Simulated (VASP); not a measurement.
# Au (Fm-3m) in VASP: single point with PBEsol

Aim: the single point of Au with PBEsol.

Everything below comes from runs of VASP 6.6.1. Logs are shortened: lines on timing, memory, paths and dates and some standing lists are left out, and cuts for length are marked.

### 1 The cell of the first run

Symmetry: Fm-3m, No. 225, cubic system. The conventional cell has a = 4.084 Å, b = 4.084 Å, c = 4.084 Å, α = 90.00°, β = 90.00°, γ = 90.00°. Au (site symmetry m-3m) has 12 Au at 2.89 Å within 3.8 Å.

### 2 Single point, PBEsol

INCAR

```
SYSTEM = Au
  ALGO = Normal
  EDIFF = 1E-6
  ENCUT = 500
  GGA = PS
  GGA_COMPAT = .False.
  ISIF = 2
  ISMEAR = 1
  LASPH = .True.
  LCHARG = .False.
  LREAL = .False.
  LWAVE = .False.
  NBANDS = 12
  NELM = 120
  PREC = Accurate
  SIGMA = 0.1
```

KPOINTS

```
k-points
0
Gamma
  20 20 20
  0 0 0
```

POSCAR

```
Au
1.0
    0.0000000000      2.0418106850      2.0418106850
    2.0418106850      0.0000000000      2.0418106850
    2.0418106850      2.0418106850      0.0000000000
Au
1
Direct
    0.0000000000      0.0000000000      0.0000000000
```

Potentials or basis: VASP PAW PBE potentials, release 64 (Au).

The run is started by

```
> cat potpaw_PBE.64/Au/POTCAR > POTCAR
> mpirun -np 1 vasp_std > vasp.out
```

OUTCAR:

```text
SYSTEM = Au
   EDIFF = 1E-6
   ENCUT = 500
   GGA = PS
   ISIF = 2
   ISMEAR = 1
   LASPH = .True.
   LREAL = .False.
   NELM = 120
   PREC = Accurate

 ion  position               nearest neighbor table
   1  0.000  0.000  0.000-

  LATTYP: Found a face centered cubic cell.
 ALAT       =     4.0836213700

  Lattice vectors:

 A1 = (   0.0000000000,   2.0418106850,   2.0418106850)
 A2 = (   2.0418106850,   0.0000000000,   2.0418106850)
 A3 = (   2.0418106850,   2.0418106850,   0.0000000000)

Analysis of symmetry for initial positions (statically):
=====================================================================
 Subroutine PRICEL returns:
 Original cell was already a primitive cell.

 Routine SETGRP: Setting up the symmetry group for a
 face centered cubic supercell.

 Subroutine GETGRP returns: Found 48 space group operations
 (whereof 48 operations were pure point group operations)
 out of a pool of 48 trial point group operations.

The static configuration has the point symmetry O_h .

Analysis of symmetry for dynamics (positions and initial velocities):
=====================================================================
 Subroutine PRICEL returns:
 Original cell was already a primitive cell.

 Routine SETGRP: Setting up the symmetry group for a
 face centered cubic supercell.

 Subroutine GETGRP returns: Found 48 space group operations
 (whereof 48 operations were pure point group operations)
 out of a pool of 48 trial point group operations.

The dynamic configuration has the point symmetry O_h .

 Subroutine INISYM returns: Found 48 space group operations
 (whereof 48 operations are pure point group operations),
 and found     1 'primitive' translations

----------------------------------------------------------------------------------------

                                     Primitive cell

  volume of cell :      17.0246

  direct lattice vectors                    reciprocal lattice vectors
     0.000000000  2.041810685  2.041810685    -0.244880685  0.244880685  0.244880685
     2.041810685  0.000000000  2.041810685     0.244880685 -0.244880685  0.244880685
     2.041810685  2.041810685  0.000000000     0.244880685  0.244880685 -0.244880685

  length of vectors
     2.887556363  2.887556363  2.887556363     0.424145789  0.424145789  0.424145789

  position of ions in fractional coordinates (direct lattice)
     0.000000000  0.000000000  0.000000000

  ion indices of the primitive-cell ions
   primitive index   ion index
                 1           1

----------------------------------------------------------------------------------------

 KPOINTS: k-points

Automatic generation of k-mesh.
 Grid dimensions read from file:
 generate k-points for:   20   20   20

 Generating k-lattice:

  Cartesian coordinates                     Fractional coordinates (reciprocal lattice)
    -0.012244034  0.012244034  0.012244034     0.050000000  0.000000000  0.000000000
     0.012244034 -0.012244034  0.012244034     0.000000000  0.050000000  0.000000000
     0.012244034  0.012244034 -0.012244034     0.000000000  0.000000000  0.050000000

  Length of vectors
     0.021207289  0.021207289  0.021207289

  Shift w.r.t. Gamma in fractional coordinates (k-lattice)
     0.000000000  0.000000000  0.000000000

 Subroutine IBZKPT returns following result:
 ===========================================

 Found    256 irreducible k-points:

 Following reciprocal coordinates:
            Coordinates               Weight
  0.000000  0.000000  0.000000      1.000000
  0.050000  0.000000  0.000000      8.000000
  0.100000  0.000000  0.000000      8.000000
  0.150000  0.000000  0.000000      8.000000
  0.200000  0.000000  0.000000      8.000000
  0.250000  0.000000  0.000000      8.000000
[... 16 lines left out ...]
 -0.400000  0.050000  0.000000     24.000000
 -0.350000  0.050000  0.000000     24.000000
 [... further k-points ...]
   k-points           NKPTS =    256   k-points in BZ     NKDIM =    256   number of bands    NBANDS=     12
   number of dos      NEDOS =    301   number of ions     NIONS =      1
   total plane-waves  NPLWV =  13824
   dimension x,y,z NGX =    24 NGY =   24 NGZ =   24
   dimension x,y,z NGXF=    48 NGYF=   48 NGZF=   48
   ions per type =               1
   NGX,Y,Z   is equivalent  to a cutoff of  13.82, 13.82, 13.82 a.u.
   NGXF,Y,Z  is equivalent  to a cutoff of  27.64, 27.64, 27.64 a.u.
 SYSTEM =  Au
   PREC   = accura    normal or accurate (medium, high low for compatibility)
   ISTART =      0    job   : 0-new  1-cont  2-samecut
   ICHARG =      2    charge: 1-file 2-atom 10-const
   ISPIN  =      1    spin polarized calculation?
   LNONCOLLINEAR =      F non collinear calculations
   LSORBIT =      F    spin-orbit coupling
   LASPH  =      T    aspherical Exc in radial PAW
   ENCUT  =  500.0 eV  36.75 Ry    6.06 a.u.   5.26  5.26  5.26*2*pi/ulx,y,z
   NELM   =    120;   NELMIN=  2; NELMDL= -5     # of ELM steps
   EDIFF  = 0.1E-05   stopping-criterion for ELM
   LREAL  =      F    real-space projection
   EDIFFG = 0.1E-04   stopping-criterion for IOM
   NSW    =      0    number of steps for IOM
   IBRION =     -1    ionic relax: 0-MD 1-quasi-New 2-CG
   NFREE  =      0    steps in history (QN), initial steepest desc. (CG)
   ISIF   =      2    stress and relaxation
   ISYM   =      2    0-nonsym 1-usesym 2-fastsym
   POTIM  = 0.5000    time-step for ionic-motion
   TEBEG  =    0.0;   TEEND  =   0.0 temperature during run
   PSTRESS=    0.0 pullay stress
   NELECT =      11.0000    total number of electrons
   NUPDOWN=      -1.0000    fix difference up-down
   EMIN   =  10.00;   EMAX   =-10.00  energy-range for DOS
   EFERMI =   0.00;   METHOD = LEGACY
   ISMEAR =     1;   SIGMA  =   0.10  broadening in eV -4-tet -1-fermi 0-gaus
   EFERMI_NEDOS =   21; number of points for ismear=-14 and -15
   IALGO  =     38    algorithm
   IMIX   =      4    mixing-type and parameters
     AMIX     =   0.40;   BMIX     =  1.00
     AMIX_MAG =   1.60;   BMIX_MAG =  1.00
  volume/ion in A,a.u.               =      17.02       114.89
  Fermi-wavevector in a.u.,A,eV,Ry     =   1.415295  2.674519 27.253279  2.003059
  Thomas-Fermi vector in A             =   2.536748
   LORBIT       =      0    0 simple, 1 ext, 2 COOP (PROOUT), +10 PAW based schemes
   GGA     = PS    functional components
   LHFCALC =     F    Hartree Fock is set to
   AEXX    =    0.0000 exact exchange contribution
   IVDW    =     0    specifies the selected vdW correction
   LEPSILON=     F    determine dielectric tensor
   LRPA    =     F    only Hartree local field effects (RPA)
 non-spin polarized calculation
 Methfessel and Paxton  Order N= 1 SIGMA  =   0.10
  energy-cutoff  :      500.00
  volume of cell :       17.02
 maximum number of plane-waves:       445
 NGX is ok and might be reduce to    24

 number of electron      11.0000000 magnetization

 Free energy of the ion-electron system (eV)
  ---------------------------------------------------
  ext. energy  EPLUGINS =         0.00000000
  ---------------------------------------------------
  free energy    TOTEN  =        -3.92445507 eV

  energy without entropy =       -3.92450913  energy(sigma->0) =       -3.92447309

 E-fermi :   9.2565     XC(G=0): -12.8904

 val. band max:        9.2102470272   @ k =   0.5000   0.1500   0.0500
 cond. band min:       9.2666361403   @ k =   0.5000   0.2500   0.1000
 fundamental gap:      0.0563891131
 Fermi energy:         9.2565271417

 k-point     1 :       0.0000    0.0000    0.0000
  band No.  band energies     occupation
      1      -0.6364      2.00000
      2       4.6124      2.00000
      3       4.6124      2.00000
      4       4.6124      2.00000
      5       6.1451      2.00000
      6       6.1451      2.00000
      7      23.7938      0.00000
      8      27.7937      0.00000
      9      27.7937      0.00000
     10      27.7937      0.00000
     11      32.6633      0.00000
     12      37.3386      0.00000

 k-point     2 :       0.0500    0.0000    0.0000
  band No.  band energies     occupation
      1      -0.5487      2.00000
      2       4.5828      2.00000
      3       4.6430      2.00000
      4       4.6430      2.00000
      5       6.1307      2.00000
      6       6.1307      2.00000
      7      23.8996      0.00000
      8      27.1985      0.00000
      9      27.8988      0.00000
     10      27.8988      0.00000
     11      33.1902      0.00000
     12      36.1521      0.00000

 k-point     3 :       0.1000    0.0000    0.0000
  band No.  band energies     occupation
      1      -0.2913      2.00000
      2       4.5050      2.00000
      3       4.7256      2.00000
      4       4.7256      2.00000
      5       6.0985      2.00000
      6       6.0985      2.00000
      7      24.1621      0.00000
      8      25.9084      0.00000
      9      28.1994      0.00000
     10      28.1994      0.00000
     11      33.3115      0.00000
     12      35.6580      0.00000
[... 286 lines left out ...]
 k-point    23 :      -0.4000    0.0500    0.0000
  band No.  band energies     occupation
      1       2.0117      2.00000
      2       4.6001      2.00000
      3       4.6697      2.00000
      4       6.4643      2.00000
      5       7.0718      2.00000
      6       7.8345      2.00000
      7      14.0971      0.00000
      8      23.5327      0.00000
      9      26.0851      0.00000
     10      27.1336      0.00000
     11      33.4685      0.00000
     12      33.9696      0.00000

 k-point    24 :      -0.3500    0.0500    0.0000
  band No.  band energies     occupation
      1       1.9582      2.00000
      2       4.6811      2.00000
      3       4.7428      2.00000
      4       5.6888      2.00000
      5       6.7914      2.00000
      6       7.3286      2.00000
      7      15.8927      0.00000
      8      23.8700      0.00000
      9      26.5060      0.00000
     10      28.0694      0.00000
     11      32.5093      0.00000
     12      33.4116      0.00000

 [... further k-points ...]

------------------------ aborting loop because EDIFF is reached ----------------------------------------

  FORCE on cell =-STRESS in cart. coord.  units (eV):
  Direction    XX          YY          ZZ          XY          YZ          ZX
  --------------------------------------------------------------------------------------
  -------------------------------------------------------------------------------------
  Total       -0.0304952     -0.0304952     -0.0304952      0.0000000      0.0000000      0.0000000
  in kB       -2.8698925     -2.8698925     -2.8698925      0.0000000      0.0000000      0.0000000
  external PRESSURE =      -2.8698925 kB  Pullay stress =       0.0000000 kB

 VOLUME and BASIS-vectors are now :
 -----------------------------------------------------------------------------
  energy-cutoff  :      500.00
  volume of cell :       17.02
      direct lattice vectors                 reciprocal lattice vectors
     0.000000000  2.041810685  2.041810685    -0.244880685  0.244880685  0.244880685
     2.041810685  0.000000000  2.041810685     0.244880685 -0.244880685  0.244880685
     2.041810685  2.041810685  0.000000000     0.244880685  0.244880685 -0.244880685

 POSITION                                       TOTAL-FORCE (eV/Angst)
 -----------------------------------------------------------------------------------
      0.00000      0.00000      0.00000         0.000000      0.000000      0.000000
 -----------------------------------------------------------------------------------
    total drift:                               -0.000000      0.000000      0.000000

  FREE ENERGIE OF THE ION-ELECTRON SYSTEM (eV)
  ---------------------------------------------------
  free  energy   TOTEN  =        -3.9244550719 eV

  energy  without entropy=       -3.9245091258  energy(sigma->0) =       -3.92447309
```

Run time: 42 s. Hardware: 1 thread of Intel Xeon 8481C, shared host; peak memory 0.18 GiB.

What came out:

```
Free energy            : -3.9245 eV
Pressure               : -0.3 GPa
Band gap on the k mesh : zero (an odd number of electrons rules out a gap without spin polarisation)
```

Levels at points of the mesh, in eV from the Fermi level:
```csv
k point,band 3,band 4,band 5,band 6,band 7,band 8,band 9,band 10
"(0.00, 0.00, 0.00)",-4.64,-4.64,-3.11,-3.11,14.54,18.54,18.54,18.54
"(0.50, 0.00, 0.00)",-4.68,-1.91,-1.91,-0.99,3.10,13.98,17.14,17.14
"(0.50, 0.50, 0.00)",-1.95,-1.58,-1.58,0.99,5.79,9.99,9.99,17.21
```

Caveat: the PAW data sets were made with another functional, which shifts forces and pressure a little; spin-orbit coupling is left out, which moves the levels of the heavy elements.

The gap in the log of VASP goes by the Fermi energy; the results here count the filled bands.